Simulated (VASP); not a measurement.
Set up this calculation in VASP 6.6.1, as the native input.

```
Task                   : single point
Functional             : PBE
Potentials or basis    : VASP PAW PBE potentials, release 64 (In_d, Al, N)
Cutoff                 : 600 eV
k mesh                 : 6 × 6 × 6
Occupations            : gaussian, width 0.1 eV
Spin                   : no spin polarisation
Dipole correction      : no
Further INCAR settings : ALGO = Normal; EDIFF = 1e-06; NBANDS = 31
```

The structure of Al3InN4 lies in POSCAR:

```
Al3InN4
1.0
   -3.2297434048      0.0000000000      0.0000000016
    0.0000000000      5.6146171417     -0.0196246022
    1.6148716999     -2.7891395281     -5.2350168072
In Al N
1 3 4
Direct
    0.7482348752      0.4187892888      0.4964697504
    0.2515438177      0.9153295834      0.5030876355
   -0.0062151855      0.3258148617     -0.0124303710
    0.5041579781      0.8374304159      0.0083159562
    0.5441111594      0.2132802736      0.0882223187
    0.0622666032      0.7243275540      0.1245332064
    0.8107899334      0.1201677374      0.6215798667
    0.3251108185      0.6848602752      0.6502216370
```

These files were run (other wordings do the same):

INCAR

```
  ALGO = Normal
  EDIFF = 1E-6
  ENCUT = 600
  GGA = PE
  GGA_COMPAT = False
  ISIF = 2
  ISMEAR = 0
  LASPH = True
  LCHARG = False
  LREAL = False
  LWAVE = False
  NBANDS = 31
  NELM = 120
  PREC = Accurate
  SIGMA = 0.1
```

KPOINTS

```
k-points
0
Gamma
  6 6 6
```

Potentials or basis: VASP PAW PBE potentials, release 64 (In_d, Al, N).

Command:

```sh
$ cat potpaw_PBE.64/In_d/POTCAR potpaw_PBE.64/Al/POTCAR potpaw_PBE.64/N/POTCAR > POTCAR
$ mpirun -np 1 vasp_std > vasp.out
```

It gave:

The pressure is -0.1 GPa. The largest force is 0.031 eV/Å and the band gap on the k mesh is 2.14 eV.

Caveat: spin-orbit coupling is left out, which moves the levels of the heavy elements.

Wall time 4.7 min on 1 thread of Oxide Virtual Turin-like Processor (shared host), peak memory 0.35 GiB.
